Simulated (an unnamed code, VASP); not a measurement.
## GaN: VASP beside the unnamed code

INCAR

```
  PREC = Accurate
  ENCUT = 520
  EDIFF = 1E-7
  ISMEAR = 0
  SIGMA = 0.05
  LREAL = F
  LASPH = T
  NELM = 60
  ALGO = Normal
  ISIF = 2
  LWAVE = F
  LCHARG = F
  GGA = PE
  NBANDS = 46
```

File KPOINTS:

```
regular mesh
0
Gamma
  8 8 3
```

POSCAR

```
GaN
1.0
   -2.2742384928     -2.2742384928      0.0000000000
    2.2742384928     -2.2742384928      0.0000000000
    0.0000000000      0.0000000000     12.0969539710
Ga N
4 4
Direct
    0.5000000000      0.5000000000      0.1410006911
    0.0000000000      0.0000000000      0.3290016125
    0.5000000000      0.5000000000      0.5170025339
    0.0000000000      0.0000000000      0.7050034553
    0.5000000000      0.0000000000      0.2350011518
    0.0000000000      0.5000000000      0.4230020732
    0.5000000000      0.0000000000      0.6110029946
    0.0000000000      0.5000000000      0.0470002304
```

Input for the unnamed code:

```yaml
crystal:
  lattice:
    - [-2.2742384928, -2.2742384928, 0.0]
    - [2.2742384928, -2.2742384928, 0.0]
    - [0.0, 0.0, 12.096953971]
  atoms:
    - { symbol: Ga, position: [0.5, 0.5, 0.1410006911] }
    - { symbol: Ga, position: [0.0, 0.0, 0.3290016125] }
    - { symbol: Ga, position: [0.5, 0.5, 0.5170025339] }
    - { symbol: Ga, position: [0.0, 0.0, 0.7050034553] }
    - { symbol: "N", position: [0.5, 0.0, 0.2350011518] }
    - { symbol: "N", position: [0.0, 0.5, 0.4230020732] }
    - { symbol: "N", position: [0.5, 0.0, 0.6110029946] }
    - { symbol: "N", position: [0.0, 0.5, 0.0470002304] }
basis:
  ecutwfc: 420
kpoints:
  mp_grid: { grid: [8, 8, 3] }
hamiltonian:
  xc: pbe
scf:
  occupations: { method: gaussian, width: 0.05 }
output:
  forces: true
  stress: true
  eigenvalues: true
```

Alike in both runs: task single point; functional PBE; k mesh 8 × 8 × 3; occupations gaussian, width 0.05 eV; no spin polarisation.

|  | VASP | unnamed code |
| --- | --- | --- |
| version | VASP 6.6.1 | unnamed code |
| potentials or method | VASP PAW PBE potentials, release 64 (Ga_d, N), cutoff 520 eV | scalar-relativistic, plane waves, PAW |
| valence electrons in the cell | 72 | 72 |

|  | VASP | unnamed code | unnamed code less VASP |
| --- | --- | --- | --- |
| gap on the k mesh at the Fermi level (eV) | 0.02 | 0.02 | -0.001 |
| least direct gap on the mesh (eV) | 0.07 | 0.07 | -0.001 |
| pressure (GPa) | -0.7 | -0.8 | -0.07 |
| traceless stress, the component that is largest in VASP (GPa) | 0.73 | 0.65 | -0.076 |
| rms of the force components (eV/Å) | 0.512 | 0.510 | -0.0016 |

Atom by atom the forces differ by 0.007 eV/Å (rms over components). With one functional, cell and mesh, what is left measures potentials, basis and numerics.

Time and hardware:

- unnamed code: 14 s of wall time on 2 threads of an Arm Neoverse V2, started by `dft run input.yaml --threads 2 --pin off --max-ram 5120MiB --backend cpu --events-out ev --progress --plain --runs-dir out`.

Each time is that of a single run on a host shared with other jobs, which can slow it. A time includes anything else that the run computed. The unnamed code was a development build.
